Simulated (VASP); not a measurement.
Here is a VASP 6.6.1 calculation.

Contents of POSCAR:

```
BaS
1.0
    0.0000000000      3.2758558200      3.2758558200
    3.2758558200      0.0000000000      3.2758558200
    3.2758558200      3.2758558200      0.0000000000
Ba S
1 1
Direct
    0.0000000000      0.0000000000      0.0000000000
    0.5000000000      0.5000000000      0.5000000000
```

File INCAR.step1:

```
PREC = Accurate
ENCUT = 520
ISMEAR = -1
SIGMA = 0.02
LREAL = F
LASPH = T
NELM = 100
GGA = PE
ALGO = Normal
EDIFF = 1E-4
LWAVE = T
LCHARG = F
```

The input INCAR.step2:

```
PREC = Accurate
ENCUT = 520
EDIFF = 1E-6
ISMEAR = -1
SIGMA = 0.02
LREAL = F
LASPH = T
NELM = 100
ALGO = Normal
ISIF = 2
LWAVE = F
LCHARG = F
METAGGA = R2SCAN
LMIXTAU = T
IBRION = 2
NSW = 50
EDIFFG = -0.01
ISTART = 1
```

File KPOINTS:

```
Automatic mesh
0
Gamma
  8 8 8
```

Potentials or basis: VASP PAW PBE potentials, release 64 (Ba_sv, S).

Command:

```bash
$ cat potpaw_PBE.64/Ba_sv/POTCAR potpaw_PBE.64/S/POTCAR > POTCAR
$ cp INCAR.step1 INCAR
$ mpirun -np 1 vasp_std > vasp.out
$ cp INCAR.step2 INCAR
$ mpirun -np 1 vasp_std > vasp.out
```

(1) Estimate the band gap on the k mesh.

## Answers

(1) 2.58 eV (least direct gap 2.75 eV).

Caveat: the relaxation stopped at its first step, so nothing moved; spin-orbit coupling is left out, which moves the levels of the heavy elements.

Cost: the r2SCAN relaxation behind this (2 atoms in its input) took 79 s of wall time on one MPI rank of AMD EPYC 9R45 (Zen 5). The host was shared with other jobs.
